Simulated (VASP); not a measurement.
A run of VASP 6.6.1:

Contents of INCAR:

```
PREC = Accurate
ENCUT = 520
EDIFF = 1E-6
ISMEAR = -1
SIGMA = 0.05
LREAL = Auto
LASPH = True
NELM = 100
ALGO = Normal
ISIF = 2
LWAVE = False
LCHARG = True
GGA = PE
LELF = True
LVHAR = True
NBANDS = 84
```

KPOINTS

```
regular mesh
0
Gamma
  2 2 2
```

The input POSCAR:

```
Si9O16
1.0
   -4.1738000000     -4.1738000000      0.0000000000
    4.1738000000     -4.1738000000      0.0000000000
    0.0000000000      0.0000000000      5.3326000000
Si O
9 16
Direct
    0.5275288706      0.5262830035      0.0024753404
    0.0250850544      0.4888830322      0.2446086337
    0.4906679764      0.4059490153      0.5125829802
    0.0193588576      0.4736690785      0.7462026029
    0.0015094159     -0.0057980737      0.0104826914
    0.4981791174      0.0326321338      0.2328882721
   -0.0491758110     -0.0440246298      0.5230469190
    0.5006229335      0.0169390004      0.7582417582
    0.6480425512      0.7033398821      0.4954056183
    0.1937083713      0.4761847717     -0.0002625361
   -0.0082179309      0.1674972447      0.2741626974
    0.7842972831      0.4620010542      0.0110077636
   -0.0181129906      0.7798648713      0.2214304467
    0.1964516747      0.5211198428      0.4909049994
   -0.0111409267      0.1849873017      0.7624235832
    0.8381211366      0.4716924625      0.4716648539
    0.0343092625      0.7697062629      0.7610546450
    0.7047414826      0.0133092146     -0.0384990436
    0.4991254971      0.7443456802      0.2352698496
    0.3017274426      0.0517873401     -0.0018190001
    0.4805093680      0.3208946284      0.2183925290
    0.6757031961      0.1060783938      0.4923677006
    0.4837318511      0.7259811203      0.7745565015
    0.3111073842      0.0212995352      0.5009751341
    0.5141956970      0.3102328813      0.7895960695
```

Potentials or basis: VASP PAW PBE potentials, release 64 (Si, O).

Command:

```console
$ cat potpaw_PBE.64/Si/POTCAR potpaw_PBE.64/O/POTCAR > POTCAR
$ mpirun -np 1 vasp_std > vasp.out
```

Hardware: 1 thread of Intel(R) Xeon(R) 6975P-C (Granite Rapids) (shared host).

How long does it take, and how much memory?

It took 100 s on 1 thread of Intel(R) Xeon(R) 6975P-C (Granite Rapids), with other jobs on the host, peak memory 0.31 GiB. Counts: scf iterations 15, k points 8.
